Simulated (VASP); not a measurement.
## BAs: single point with PBE+D3(BJ)

Crystal: BAs.

```xyz
2
Lattice="0.0000 2.3580 2.3580 2.3580 0.0000 2.3580 2.3580 2.3580 0.0000" Properties=species:S:1:pos:R:3 pbc="T T T"
B     0.0000    0.0000    0.0000
As    1.1790    1.1790    1.1790
```

- Program: VASP 6.6.1
- Task: single point
- Functional: PBE
- Dispersion: D3(BJ)
- Potentials or basis: VASP PAW PBE potentials, release 64 (B, As)
- Cutoff: 500 eV
- k mesh: 10 × 10 × 10
- Occupations: gaussian, width 0.02 eV
- Spin: no spin polarisation
- Dipole correction: no
- Further INCAR settings: ALGO = Normal; EDIFF = 1e-06; NBANDS = 11

| Property | Result |
| --- | --- |
| Pressure | 5.3 GPa |
| Band gap on the k mesh | 1.13 eV (least direct gap 3.33 eV) |
| Dispersion energy per atom | -0.343 eV |

Levels at points of the mesh, in eV from the valence-band top:
```csv
k point,band 1,band 2,band 3,band 4,band 5,band 6,band 7,band 8
"(0.00, 0.00, 0.00)",-15.76,0.00,0.00,0.00,3.33,3.33,3.33,5.18
"(0.50, 0.00, 0.00)",-12.74,-9.08,-1.89,-1.89,2.92,4.82,4.82,8.94
"(0.50, 0.50, 0.00)",-11.36,-8.75,-4.24,-4.24,1.38,1.40,11.74,11.74
```

It took 9.8 s on 1 thread of Intel Xeon 8481C, on a shared host, peak memory 0.15 GiB.

Caveat: the cell stands under pressure. PBE gaps usually lie below the measured ones, often by a third to a half.
